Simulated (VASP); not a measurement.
Runs of VASP 6.6.1 on K. The structure is that of space group P6_3/mmc (No. 194), or close to it. The cells are those of the table. This isn't the form of K at room conditions, which is bcc.

```csv
cell,gap on the mesh (eV),pressure (GPa)
"a = 4.784, b = 4.784, c = 15.751 Å, angles 90.0, 90.0, 120.0°, 4 atoms",none,-0.3
"a = 4.736, b = 4.736, c = 15.594 Å, angles 90.0, 90.0, 120.0°, 4 atoms",none,(a)
"a = 4.877, b = 4.877, c = 16.057 Å, angles 90.0, 90.0, 120.0°, 4 atoms",none,-0.4
"a = 4.688, b = 4.688, c = 15.433 Å, angles 90.0, 90.0, 120.0°, 4 atoms",none,-0.1
"a = 4.831, b = 4.831, c = 15.906 Å, angles 90.0, 90.0, 120.0°, 4 atoms",none,-0.4
```

Alike in all rows: task single point; level PBEsol; potentials or basis VASP PAW PBE potentials, release 64 (K_sv); no spin polarisation; k mesh 6 × 6 × 2; cutoff (eV) 500; smearing fermi-dirac 0.1 eV.

Fill in the values left out.

(a) -0.2.

Caveats: the PAW data sets were made with another functional, which shifts forces and pressure a little.

A gap of «none» marks levels without a gap at the run's occupations.

Timing: 5 timed runs behind this (PBEsol single point; inputs of 4 atoms) needed 97 s to 1.9 min of wall time each (median 98 s), on one MPI rank of Intel Xeon 8481C. Launch command: `mpirun -np 1 vasp_std > vasp.out`. The hosts were shared with other jobs, which can slow a run.
